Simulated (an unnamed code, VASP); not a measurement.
# Ga: VASP beside the unnamed code

Contents of INCAR:

```
PREC     = Accurate       # precision mode
ENCUT    = 520            # plane-wave cutoff, eV
EDIFF    = 1E-6           # SCF threshold, eV
ISMEAR   = -1             # smearing method
SIGMA    = 0.05           # smearing width, eV
LREAL    = False          # projectors in reciprocal space
LASPH    = True           # aspherical terms in the spheres
NELM     = 60             # most SCF steps
ALGO     = Normal         # electronic algorithm
ISIF     = 2              # what is computed and relaxed
LWAVE    = False          # write WAVECAR
LCHARG   = False          # write CHGCAR
LDIPOL   = True         
IDIPOL   = 3            
DIPOL    = 0.5 0.5 0.500
GGA      = PE             # functional
NBANDS   = 48             # bands
```

Contents of KPOINTS:

```
Automatic mesh
0
Gamma
  9 9 1
```

The input POSCAR:

```
Ga
1.0
    2.9851085407      0.0000000000      0.0000000000
    0.3437091101      2.9652549718      0.0000000000
    0.0000000000      0.0000000000     24.9277792079
Ga
6
Direct
    0.5000000000      0.5000000000      0.3008691604
    0.0000000000      0.0000000000      0.3805214962
    0.5000000000      0.5000000000      0.4601738321
    0.0000000000      0.0000000000      0.5398261679
    0.5000000000      0.5000000000      0.6194785038
    0.0000000000      0.0000000000      0.6991308396
```

The input input.yaml:

```yaml
crystal:
  lattice:
    - [2.9851085407, 0.0, 0.0]
    - [0.3437091101, 2.9652549718, 0.0]
    - [0.0, 0.0, 24.9277792079]
  atoms:
    - { symbol: Ga, position: [0.5, 0.5, 0.3008691604] }
    - { symbol: Ga, position: [0.0, 0.0, 0.3805214962] }
    - { symbol: Ga, position: [0.5, 0.5, 0.4601738321] }
    - { symbol: Ga, position: [0.0, 0.0, 0.5398261679] }
    - { symbol: Ga, position: [0.5, 0.5, 0.6194785038] }
    - { symbol: Ga, position: [0.0, 0.0, 0.6991308396] }
hamiltonian:
  xc: pbe
  pseudopotentials: { kind: paw }
kpoints:
  mp_grid: { grid: [9, 9, 1] }
scf:
  occupations: { method: fermi_dirac, width: 0.05 }
output:
  forces: true
  eigenvalues: true
efield:
  axis: 3
  dipole_correction: true
  ramp_width: 0.04
```

Alike in both runs: task single point; functional PBE; k mesh 9 × 9 × 1; occupations fermi-dirac, width 0.05 eV; no spin polarisation.

|  | VASP | unnamed code |
| --- | --- | --- |
| version | VASP 6.6.1 | unnamed code |
| potentials or method | VASP PAW PBE potentials, release 64 (Ga_d) | unnamed-code PAW |
| plane-wave cutoff (eV) | 520 | 420 |
| valence electrons in the cell | 78 | 78 |

```csv
,VASP,unnamed code,unnamed code less VASP
gap on the k mesh at the Fermi level (eV),none,none,-
rms of the force components (eV/Å),0.094,0.091,-0.0023
```

Atom by atom the forces differ by 0.002 eV/Å (rms over components). A gap of «none» marks a metal or a gap that the smearing closes.

How long it took:

|  | VASP | unnamed code |
| --- | --- | --- |
| wall time | not given | 5.4 s |
| run on | 1 core | 4 threads |
| processor | Intel Xeon Platinum 8259CL (Skylake/Cascade Lake) | Arm Neoverse V1 |
| launch command | `mpirun -np 1 vasp_std > vasp.out` | `dft run input.yaml --threads 4 --pin off --max-ram 11264MiB --backend cpu --events-out ev --progress --plain --runs-dir out` |

Each run was timed once on a host shared with other jobs, which can slow it. A time includes anything else that the run computed. The unnamed code was a development build. These times show the scale of the cost.
